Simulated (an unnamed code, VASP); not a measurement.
## BeAs3 in VASP and in the unnamed code

```
Be As
1.0
     4.08957    0.00000    0.00000
     0.00000    4.08957    0.00000
     0.00000    0.00000    4.08957
Be As
1 3
Direct
  0.00000 0.00000 0.00000
  0.00000 0.50000 0.50000
  0.50000 0.00000 0.50000
  0.50000 0.50000 0.00000
```

Alike in both runs: task relaxation of cell and atoms; functional PBE; k mesh 12 × 12 × 12; occupations gaussian, width 0.1 eV; no spin polarisation.

|  | VASP | unnamed code |
| --- | --- | --- |
| version | VASP 6.6.1 | unnamed code |
| potentials or method | VASP PAW PBE potentials, release 64 (Be, As) | scalar-relativistic, plane waves, PAW |
| plane-wave cutoff (eV) | 600 | 420 |
| valence electrons in the cell | 17 | 47 |

|  | VASP | unnamed code | unnamed code less VASP |
| --- | --- | --- | --- |
| gap on the k mesh at the Fermi level, each at its own relaxed structure (eV) | none | none | - |
| relaxed volume (Å³/atom) | 17.33 | 17.31 | -0.019 |
| relaxed length of the cell vector where the two differ most in proportion (Å) | 4.108 | 4.106 | -0.0015 |

A gap of «none» marks a metal or a gap that the smearing closes. VASP's potentials hold 17 valence electrons a cell and the unnamed code's 47, so a difference there can come from the potentials and not from the codes.

Run times:

- unnamed code: 33 s of wall time on 1 thread of an Arm Neoverse V2, started by `dft run input.yaml --threads 1 --pin off --max-ram 2560MiB --backend cpu --events-out ev --progress --plain --runs-dir out`.

Each time is that of a single run on a shared host, so it is rough. The unnamed code's time covers its whole relaxation, of 4 steps. The unnamed code was a development build.
